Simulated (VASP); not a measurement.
Wanted: the native input for a VASP 6.6.1 run.

| Quantity | Value |
| --- | --- |
| Task | single point |
| Functional | r2SCAN |
| Potentials or basis | VASP PAW PBE potentials, release 64 (Rh_sv_GW) |
| Cutoff | 680 eV |
| k mesh | 20 × 20 × 20 |
| Occupations | gaussian, width 0.05 eV |
| Spin | no spin polarisation |
| Dipole correction | no |
| Further INCAR settings | ALGO = Normal; EDIFF = 1e-06; NBANDS = 14 |

Crystal: Rh.

```
CELL_PARAMETERS angstrom
-1.52182 1.52182 1.52182
1.52182 -1.52182 1.52182
1.52182 1.52182 -1.52182
ATOMIC_POSITIONS crystal
Rh 0.00000 0.00000 0.00000
```

This isn't the form of Rh at room conditions, which is fcc.

These files were run (other wordings do the same):

POSCAR

```
Rh
1.0
   -1.5218153477      1.5218153477      1.5218153477
    1.5218153477     -1.5218153477      1.5218153477
    1.5218153477      1.5218153477     -1.5218153477
Rh
1
Direct
    0.0000000000      0.0000000000      0.0000000000
```

INCAR.step1

```
SYSTEM = Rh
PREC     = Accurate       ! precision mode
ENCUT    = 680            ! plane-wave cutoff, eV
ISMEAR   = 0              ! smearing method
SIGMA    = 0.05           ! smearing width, eV
LREAL    = .False.        ! projectors in reciprocal space
LASPH    = .True.         ! aspherical terms in the spheres
NELM     = 120            ! most SCF steps
NBANDS   = 14             ! bands
GGA      = PE             ! functional
ALGO     = Normal         ! electronic algorithm
EDIFF    = 1E-5           ! SCF threshold, eV
LWAVE    = .True.         ! write WAVECAR
LCHARG   = .False.        ! write CHGCAR
GGA_COMPAT= .False.
```

INCAR.step2

```
SYSTEM = Rh
PREC     = Accurate       ! precision mode
ENCUT    = 680            ! plane-wave cutoff, eV
EDIFF    = 1E-6           ! SCF threshold, eV
ISMEAR   = 0              ! smearing method
SIGMA    = 0.05           ! smearing width, eV
LREAL    = .False.        ! projectors in reciprocal space
LASPH    = .True.         ! aspherical terms in the spheres
NELM     = 120            ! most SCF steps
ALGO     = Normal         ! electronic algorithm
ISIF     = 2              ! what is computed and relaxed
LWAVE    = .False.        ! write WAVECAR
LCHARG   = .False.        ! write CHGCAR
METAGGA  = R2SCAN         ! meta-GGA
LMIXTAU  = .True.       
NBANDS   = 14             ! bands
ISTART   = 1            
GGA_COMPAT= .False.
```

KPOINTS

```
Automatic mesh
0
Gamma
  20 20 20
  0 0 0
```

Potentials or basis: VASP PAW PBE potentials, release 64 (Rh_sv_GW).

Launch:

```bash
$ cat potpaw_PBE.64/Rh_sv_GW/POTCAR > POTCAR
$ cp INCAR.step1 INCAR
$ mpirun -np 1 vasp_std > vasp.out
$ cp INCAR.step2 INCAR
$ mpirun -np 1 vasp_std > vasp.out
```

It gave:

| Property | Result |
| --- | --- |
| Pressure | 0.1 GPa |
| Band gap on the k mesh | zero (an odd number of electrons rules out a gap without spin polarisation) |

Caveat: the PAW data sets were made with another functional, which shifts forces and pressure a little.

Run time: 2.1 min on 1 thread of Intel(R) Xeon(R) Platinum 8488C (Sapphire Rapids) (shared host), peak memory 0.23 GiB.
